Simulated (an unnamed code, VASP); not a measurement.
# One calculation of Si2C3, two programs

```xyz
10
Lattice="2.7664 0.0000 0.0000 -1.3832 2.3958 0.0000 0.0000 0.0000 14.0373" Properties=species:S:1:pos:R:3 pbc="T T T"
Si    1.3832    0.7986   11.4532
Si    1.3832    0.7986    0.0000
Si    1.3832    0.7986    2.5842
Si    0.0000    1.5972    7.0187
C     1.3832    0.7986    4.5515
C     1.3832    0.7986    9.4859
C     0.0000    1.5972    9.0206
C     0.0000    1.5972   12.2597
C     0.0000    1.5972    1.7776
C     0.0000    1.5972    5.0167
```

Alike in both runs: functional PBE; k mesh 6 × 6 × 1; occupations gaussian, width 0.1 eV; no spin polarisation.

The unnamed code relaxed the structure, and its values are those at the end. VASP's run is a single point on that final structure, the one shown.

```csv
,VASP,unnamed code
version,VASP 6.6.1,unnamed code
potentials or method,"VASP PAW PBE potentials, release 64 (Si, C)","scalar-relativistic, plane waves, PAW"
plane-wave cutoff (eV),520,420
valence electrons in the cell,40,40
```

|  | VASP | unnamed code | unnamed code less VASP |
| --- | --- | --- | --- |
| gap on the k mesh at the Fermi level (eV) | none | none | - |
| pressure (GPa) | 0.1 | 0.1 | -0.02 |
| rms of the force components (eV/Å) | 0.013 | 0.006 | -0.0073 |

A gap of «none» marks a metal or a gap that the smearing closes.

The k mesh is coarse, so the values compare programs but aren't converged.

How long it took:

|  | unnamed code | VASP |
| --- | --- | --- |
| wall time | 92 s | not given |
| run on | 1 thread | 1 core |
| processor | Intel Xeon at 2.7 GHz | Intel Xeon Platinum 8375C (Ice Lake) |
| launch command | `dft run input.yaml --threads 1 --pin off --max-ram 2560MiB --backend cpu --events-out ev --progress --plain --runs-dir out` | `mpirun -np 1 vasp_std > vasp.out` |

Each run was timed once on a shared host, so it is rough. The unnamed code's time covers its whole relaxation, of 23 steps. The unnamed code was a development build.
